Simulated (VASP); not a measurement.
# BaZrO3 (Pm-3m) in VASP: notebook

Runs on BaZrO3. Level: PBE. Tasks: single point.

Program: VASP 6.6.1. These are calculated values, not measurements. Logs are shortened: lines on timing, memory, paths and dates and some standing lists are left out, and cuts for length are marked.

### 1 The cell of the first run

The structure is cubic, space group Pm-3m (No. 221). The conventional cell has a = 4.227 Å, b = 4.227 Å, c = 4.227 Å, α = 90.00°, β = 90.00°, γ = 90.00°. Within 3.9 Å of Ba (site symmetry m-3m) lie 12 O at 2.99 Å and 8 Zr at 3.66 Å. O (site symmetry 4/mmm) has 2 Zr at 2.11 Å within 2.8 Å. Within 2.8 Å of Zr (site symmetry m-3m) lie 6 O at 2.11 Å.

### 2 Single point, PBE

File INCAR:

```
SYSTEM = BaZrO3
ALGO = Normal
EDIFF = 1E-6
ENCUT = 600
GGA = PE
GGA_COMPAT = .FALSE.
ISIF = 2
ISMEAR = 0
LASPH = .TRUE.
LCHARG = .TRUE.
LELF = .TRUE.
LREAL = .FALSE.
LVHAR = .TRUE.
LWAVE = .FALSE.
NBANDS = 28
NELM = 120
PREC = Accurate
SIGMA = 0.02
```

File KPOINTS:

```
k-points
0
G
  6 6 6
  0 0 0
```

File POSCAR:

```
BaZrO3
1.0
    4.2272125833      0.0000000000      0.0000000000
    0.0000000000      4.2272125833      0.0000000000
    0.0000000000      0.0000000000      4.2272125833
Ba O Zr
1 3 1
Direct
    0.0000000000      0.0000000000      0.0000000000
    0.5000000000      0.5000000000      0.0000000000
    0.0000000000      0.5000000000      0.5000000000
    0.5000000000      0.0000000000      0.5000000000
    0.5000000000      0.5000000000      0.5000000000
```

Potentials or basis: VASP PAW PBE potentials, release 64 (Ba_sv, O, Zr_sv).

Started as:

```console
$ cat potpaw_PBE.64/Ba_sv/POTCAR potpaw_PBE.64/O/POTCAR potpaw_PBE.64/Zr_sv/POTCAR > POTCAR
$ mpirun -np 1 vasp_std > vasp.out
```

OUTCAR:

```text
SYSTEM = BaZrO3
   EDIFF = 1E-6
   ENCUT = 600
   GGA = PE
   ISIF = 2
   ISMEAR = 0
   LASPH = .TRUE.
   LREAL = .FALSE.
   NELM = 120
   PREC = Accurate

 ion  position               nearest neighbor table
   1  0.000  0.000  0.000-   2 2.99   3 2.99   4 2.99   3 2.99   4 2.99   2 2.99   3 2.99   3 2.99
                             2 2.99   4 2.99   4 2.99   2 2.99   5 3.66   5 3.66   5 3.66   5 3.66
   2  0.500  0.500  0.000-   5 2.11   5 2.11   1 2.99   1 2.99   1 2.99   1 2.99
   3  0.000  0.500  0.500-   5 2.11   5 2.11   1 2.99   1 2.99   1 2.99   1 2.99
   4  0.500  0.000  0.500-   5 2.11   5 2.11   1 2.99   1 2.99   1 2.99   1 2.99
   5  0.500  0.500  0.500-   2 2.11   3 2.11   4 2.11   2 2.11   4 2.11   3 2.11   1 3.66   1 3.66
                             1 3.66   1 3.66   1 3.66   1 3.66   1 3.66   1 3.66

  LATTYP: Found a simple cubic cell.
 ALAT       =     4.2272125833

  Lattice vectors:

 A1 = (   4.2272125833,   0.0000000000,   0.0000000000)
 A2 = (   0.0000000000,   4.2272125833,   0.0000000000)
 A3 = (   0.0000000000,   0.0000000000,   4.2272125833)

Analysis of symmetry for initial positions (statically):
=====================================================================
 Subroutine PRICEL returns:
 Original cell was already a primitive cell.

 Routine SETGRP: Setting up the symmetry group for a
 simple cubic supercell.

 Subroutine GETGRP returns: Found 48 space group operations
 (whereof 48 operations were pure point group operations)
 out of a pool of 48 trial point group operations.

The static configuration has the point symmetry O_h .

Analysis of symmetry for dynamics (positions and initial velocities):
=====================================================================
 Subroutine PRICEL returns:
 Original cell was already a primitive cell.

 Routine SETGRP: Setting up the symmetry group for a
 simple cubic supercell.

 Subroutine GETGRP returns: Found 48 space group operations
 (whereof 48 operations were pure point group operations)
 out of a pool of 48 trial point group operations.

The dynamic configuration has the point symmetry O_h .

 Subroutine INISYM returns: Found 48 space group operations
 (whereof 48 operations are pure point group operations),
 and found     1 'primitive' translations

----------------------------------------------------------------------------------------

                                     Primitive cell

  volume of cell :      75.5374
[... 91 lines left out ...]
   LREAL  =      F    real-space projection
   EDIFFG = 0.1E-04   stopping-criterion for IOM
   NSW    =      0    number of steps for IOM
   IBRION =     -1    ionic relax: 0-MD 1-quasi-New 2-CG
   NFREE  =      0    steps in history (QN), initial steepest desc. (CG)
   ISIF   =      2    stress and relaxation
   ISYM   =      2    0-nonsym 1-usesym 2-fastsym
   POTIM  = 0.5000    time-step for ionic-motion
   TEBEG  =    0.0;   TEEND  =   0.0 temperature during run
   PSTRESS=    0.0 pullay stress
   NELECT =      40.0000    total number of electrons
   NUPDOWN=      -1.0000    fix difference up-down
   EMIN   =  10.00;   EMAX   =-10.00  energy-range for DOS
   EFERMI =   0.00;   METHOD = LEGACY
   ISMEAR =     0;   SIGMA  =   0.02  broadening in eV -4-tet -1-fermi 0-gaus
   EFERMI_NEDOS =   21; number of points for ismear=-14 and -15
   IALGO  =     38    algorithm
   IMIX   =      4    mixing-type and parameters
     AMIX     =   0.40;   BMIX     =  1.00
     AMIX_MAG =   1.60;   BMIX_MAG =  1.00
  volume/ion in A,a.u.               =      15.11       101.95
  Fermi-wavevector in a.u.,A,eV,Ry     =   1.324466  2.502877 23.867470  1.754210
  Thomas-Fermi vector in A             =   2.453998
   LORBIT       =      0    0 simple, 1 ext, 2 COOP (PROOUT), +10 PAW based schemes
   GGA     = PE    functional components
   LHFCALC =     F    Hartree Fock is set to
   AEXX    =    0.0000 exact exchange contribution
   IVDW    =     0    specifies the selected vdW correction
   LEPSILON=     F    determine dielectric tensor
   LRPA    =     F    only Hartree local field effects (RPA)
 non-spin polarized calculation
 Gauss-broadening in eV      SIGMA  =   0.02
  energy-cutoff  :      600.00
  volume of cell :       75.54
 maximum number of plane-waves:      2560
 NGX is ok and might be reduce to    36
   NGX = 17   NGY = 17   NGZ = 17

 number of electron      40.0000022 magnetization

 Free energy of the ion-electron system (eV)
  ---------------------------------------------------
  ext. energy  EPLUGINS =         0.00000000
  ---------------------------------------------------
  free energy    TOTEN  =       -41.73101564 eV

  energy without entropy =      -41.73101564  energy(sigma->0) =      -41.73101564

 E-fermi :   3.7982     XC(G=0): -10.6424

 val. band max:        3.6073428013   @ k =   0.5000   0.5000   0.5000
 cond. band min:       6.7405374329   @ k =   0.0000   0.0000   0.0000
 fundamental gap:      3.1331946316
 Fermi energy:         3.7981964271

 k-point     1 :       0.0000    0.0000    0.0000
  band No.  band energies     occupation
      1     -43.5717      2.00000
      2     -21.7869      2.00000
      3     -21.6991      2.00000
      4     -21.6991      2.00000
      5     -21.6991      2.00000
      6     -12.7192      2.00000
[... 609 lines left out ...]
     27      12.5844      0.00000
     28      12.5844      0.00000

------------------------ aborting loop because EDIFF is reached ----------------------------------------

  FORCE on cell =-STRESS in cart. coord.  units (eV):
  Direction    XX          YY          ZZ          XY          YZ          ZX
  --------------------------------------------------------------------------------------
  -------------------------------------------------------------------------------------
  Total        0.3711348      0.3711348      0.3711348      0.0000000      0.0000000      0.0000000
  in kB        7.8719083      7.8719083      7.8719083      0.0000000      0.0000000      0.0000000
  external PRESSURE =       7.8719083 kB  Pullay stress =       0.0000000 kB

 VOLUME and BASIS-vectors are now :
 -----------------------------------------------------------------------------
  energy-cutoff  :      600.00
  volume of cell :       75.54
      direct lattice vectors                 reciprocal lattice vectors
     4.227212583  0.000000000  0.000000000     0.236562506  0.000000000  0.000000000
     0.000000000  4.227212583  0.000000000     0.000000000  0.236562506  0.000000000
     0.000000000  0.000000000  4.227212583     0.000000000  0.000000000  0.236562506

 POSITION                                       TOTAL-FORCE (eV/Angst)
 -----------------------------------------------------------------------------------
      0.00000      0.00000      0.00000         0.000000      0.000000      0.000000
      2.11361      2.11361      0.00000         0.000000      0.000000      0.000000
      0.00000      2.11361      2.11361         0.000000      0.000000      0.000000
      2.11361      0.00000      2.11361         0.000000      0.000000      0.000000
      2.11361      2.11361      2.11361         0.000000      0.000000      0.000000
 -----------------------------------------------------------------------------------
    total drift:                                0.000000      0.000000      0.000000

  FREE ENERGIE OF THE ION-ELECTRON SYSTEM (eV)
  ---------------------------------------------------
  free  energy   TOTEN  =       -41.7310156441 eV

  energy  without entropy=      -41.7310156441  energy(sigma->0) =      -41.73101564
```

OSZICAR:

```text
N       E                     dE             d eps       ncg     rms          rms(c)
DAV:   1     0.336277549432E+03    0.33628E+03   -0.23643E+04  1120   0.157E+03
DAV:   2    -0.263117817520E+02   -0.36259E+03   -0.35028E+03  1368   0.370E+02
DAV:   3    -0.487059368763E+02   -0.22394E+02   -0.22298E+02  1708   0.866E+01
DAV:   4    -0.493607560113E+02   -0.65482E+00   -0.65379E+00  1604   0.119E+01
DAV:   5    -0.493731082239E+02   -0.12352E-01   -0.12351E-01  1536   0.125E+00    0.275E+01
DAV:   6    -0.418612328771E+02    0.75119E+01   -0.38898E+01  1328   0.381E+01    0.121E+01
DAV:   7    -0.417488475455E+02    0.11239E+00   -0.27917E+00  1576   0.924E+00    0.736E+00
DAV:   8    -0.417332192463E+02    0.15628E-01   -0.37306E-01  1336   0.440E+00    0.711E-01
DAV:   9    -0.417295371615E+02    0.36821E-02   -0.61317E-02  1576   0.137E+00    0.537E-01
DAV:  10    -0.417313947670E+02   -0.18576E-02   -0.16909E-02  1556   0.105E+00    0.266E-01
DAV:  11    -0.417309460490E+02    0.44872E-03   -0.21633E-03  1364   0.374E-01    0.409E-02
DAV:  12    -0.417310177647E+02   -0.71716E-04   -0.21149E-04  1296   0.100E-01    0.434E-02
DAV:  13    -0.417310148584E+02    0.29062E-05   -0.40614E-05  1656   0.435E-02    0.862E-03
DAV:  14    -0.417310156441E+02   -0.78570E-06   -0.60601E-06  1284   0.190E-02
   1 F= -.41731016E+02 E0= -.41731016E+02  d E =-.443676E-43
```

Run time: 48 s. Hardware: 1 thread of Intel Xeon (Emerald Rapids), shared host; peak memory 0.23 GiB.

Results:

- Free energy: -41.7310 eV
- Pressure: 0.8 GPa
- Band gap on the k mesh: 3.13 eV (least direct gap 3.38 eV)

Caveat: spin-orbit coupling is left out, which moves the levels of the heavy elements.

### 3 Single point, PBE

File INCAR:

```
SYSTEM = BaZrO3
PREC = Accurate
ENCUT = 600
EDIFF = 1E-6
ISMEAR = 0
SIGMA = 0.1
LREAL = .FALSE.
LASPH = .TRUE.
NELM = 120
ALGO = Normal
ISIF = 2
LWAVE = .FALSE.
LCHARG = .FALSE.
GGA = PE
NBANDS = 28
GGA_COMPAT = .FALSE.
```

File KPOINTS:

```
Automatic mesh
0
G
  4 4 4
  0 0 0
```

POSCAR is that of step 2.

Potentials or basis: VASP PAW PBE potentials, release 64 (Ba_sv, O, Zr_sv).

Started as:

```console
$ cat potpaw_PBE.64/Ba_sv/POTCAR potpaw_PBE.64/O/POTCAR potpaw_PBE.64/Zr_sv/POTCAR > POTCAR
$ mpirun -np 1 vasp_std > vasp.out
```

Wall time 18 s (1 thread of Intel Xeon 8481C, shared host); peak memory 0.21 GiB.

It converged, with:

| Quantity | Value |
| --- | --- |
| Free energy | -41.7212 eV |
| Pressure | 0.8 GPa |
| Band gap on the k mesh | 3.13 eV (least direct gap 3.38 eV) |

Levels at points of the mesh, in eV from the valence-band top:
```csv
k point,band 17,band 18,band 19,band 20,band 21,band 22,band 23,band 24
"(0.00, 0.00, 0.00)",-0.95,-0.25,-0.25,-0.25,3.13,3.13,3.13,4.62
"(0.50, 0.00, 0.00)",-1.70,-1.61,-0.49,-0.49,3.55,5.54,5.54,6.34
"(0.50, 0.50, 0.00)",-0.93,-0.93,-0.85,-0.07,5.51,5.51,6.30,6.34
"(0.50, 0.50, 0.50)",-2.52,0.00,0.00,0.00,5.88,5.88,5.88,6.77
```

Caveat: spin-orbit coupling is left out, which moves the levels of the heavy elements. A k mesh can miss the band edges.
